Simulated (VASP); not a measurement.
A run of VASP 6.6.1 is set up as follows.

Contents of INCAR:

```
PREC     = Accurate       # precision mode
ENCUT    = 520            # plane-wave cutoff, eV
EDIFF    = 1E-7           # SCF threshold, eV
ISMEAR   = 0              # smearing method
SIGMA    = 0.02           # smearing width, eV
LREAL    = False          # projectors in reciprocal space
LASPH    = True           # aspherical terms in the spheres
NELM     = 120            # most SCF steps
ALGO     = Normal         # electronic algorithm
ISIF     = 2              # what is computed and relaxed
LWAVE    = False          # write WAVECAR
LCHARG   = False          # write CHGCAR
GGA      = PS             # functional
IBRION   = 2              # ionic algorithm
NSW      = 60             # ionic steps
EDIFFG   = -0.002         # ionic threshold
GGA_COMPAT= False        
NELMIN   = 4
```

File KPOINTS:

```
regular mesh
0
Gamma
  6 6 6
```

The input POSCAR:

```
MgS
1.0
    0.0000000000      2.7974445212      2.8661326819
    2.7974445212      0.0000000000      2.8661326819
    2.7974445212      2.7974445212      0.0000000000
Mg S
1 1
Direct
    0.0000000000      0.0000000000      0.0000000000
    0.2500000000      0.2500000000      0.2500000000
```

Potentials or basis: VASP PAW PBE potentials, release 64 (Mg, S).

Run with:

```bash
$ cat potpaw_PBE.64/Mg/POTCAR potpaw_PBE.64/S/POTCAR > POTCAR
$ mpirun -np 1 vasp_std > vasp.out
```

(1) Estimate the band gap on the k mesh.

Results:

(1) 3.33 eV.

Caveat: the cell differs from its parent crystal (strained cell).

Run time: the PBEsol relaxation behind this (2 atoms in its input) took 8.9 s of wall time on one MPI rank of Intel Xeon 8481C. The host was shared with other jobs, which can slow a run.
